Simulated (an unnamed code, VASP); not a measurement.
# One calculation of SnTe, two programs

Contents of INCAR:

```
SYSTEM = SnTe
PREC = Accurate ; ENCUT = 520
EDIFF = 1E-6 ; ISMEAR = 0
SIGMA = 0.03 ; LREAL = .False.
LASPH = .True. ; NELM = 60
ALGO = Normal ; ISIF = 2
LWAVE = .False. ; LCHARG = .False.
GGA = PE ; NBANDS = 17
```

Contents of KPOINTS:

```
regular mesh
0
Gamma
  10 10 10
  0 0 0
```

POSCAR

```
SnTe
1.0
    0.0000000000      3.1526270851      3.1526270851
    3.1526270851      0.0000000000      3.1526270851
    3.1526270851      3.1526270851      0.0000000000
Sn Te
1 1
Direct
    0.0086084016     -0.0086084016     -0.0086084016
    0.4919913530      0.5080086470      0.5080086470
```

Input for the unnamed code:

```yaml
crystal:
  lattice:
    - [0.0, 3.1526270851, 3.1526270851]
    - [3.1526270851, 0.0, 3.1526270851]
    - [3.1526270851, 3.1526270851, 0.0]
  atoms:
    - { symbol: Sn, position: [0.0086084016, -0.0086084016, -0.0086084016] }
    - { symbol: Te, position: [0.491991353, 0.508008647, 0.508008647] }
basis:
  ecutwfc: 420
kpoints:
  mp_grid: { grid: [10, 10, 10] }
hamiltonian:
  xc: pbe
scf:
  occupations: { method: gaussian, width: 0.03 }
output:
  forces: true
  stress: true
  eigenvalues: true
  write_density: true
  write_potential: true
  elf: true
  volumetric_format: npy
```

Change from the starting cell: mode 1 frozen in at -0.055 Å, equal normal strain along x, y and z -0.0167.

Alike in both runs: task single point; functional PBE; k mesh 10 × 10 × 10; occupations gaussian, width 0.03 eV; no spin polarisation.

```csv
,VASP,unnamed code
version,VASP 6.6.1,unnamed code
potentials or method,"VASP PAW PBE potentials, release 64 (Sn_d, Te)","scalar-relativistic, plane waves, PAW"
plane-wave cutoff (eV),520,420
valence electrons in the cell,20,30
```

The unnamed code gave:

* gap on the k mesh at the Fermi level (eV): 0.28
* least direct gap on the mesh (eV): 0.28
* pressure (GPa): 2.4
* traceless stress, the component that is largest in VASP (GPa): 0.21
* rms of the force components (eV/Å): 0.027

Q: What did VASP give for the same quantities?

A: gap on the k mesh at the Fermi level (eV): 0.28; least direct gap on the mesh (eV): 0.28; pressure (GPa): 2.3; traceless stress, the component that is largest in VASP (GPa): 0.22; rms of the force components (eV/Å): 0.029.

Atom by atom the forces differ by 0.002 eV/Å (rms over components). With one functional, cell and mesh, what is left measures potentials, basis and numerics. VASP's potentials hold 20 valence electrons a cell and the unnamed code's 30, so a difference there can come from the potentials and not from the codes.

Spin-orbit coupling is off throughout.

Cost of the runs:

|  | unnamed code | VASP |
| --- | --- | --- |
| wall time | 17 s | not given |
| run on | 1 thread | 1 core |
| processor | Arm Neoverse V1 | Intel Xeon 6975P-C (Granite Rapids) |
| launch command | `dft run input.yaml --threads 1 --pin off --max-ram 2048MiB --backend cpu --events-out ev --progress --plain --runs-dir out` | `mpirun -np 1 vasp_std > vasp.out` |

Each time is that of a single run on a host shared with other jobs, which can slow it. A time includes anything else that the run computed. The unnamed code was a development build. These times show the scale of the cost.
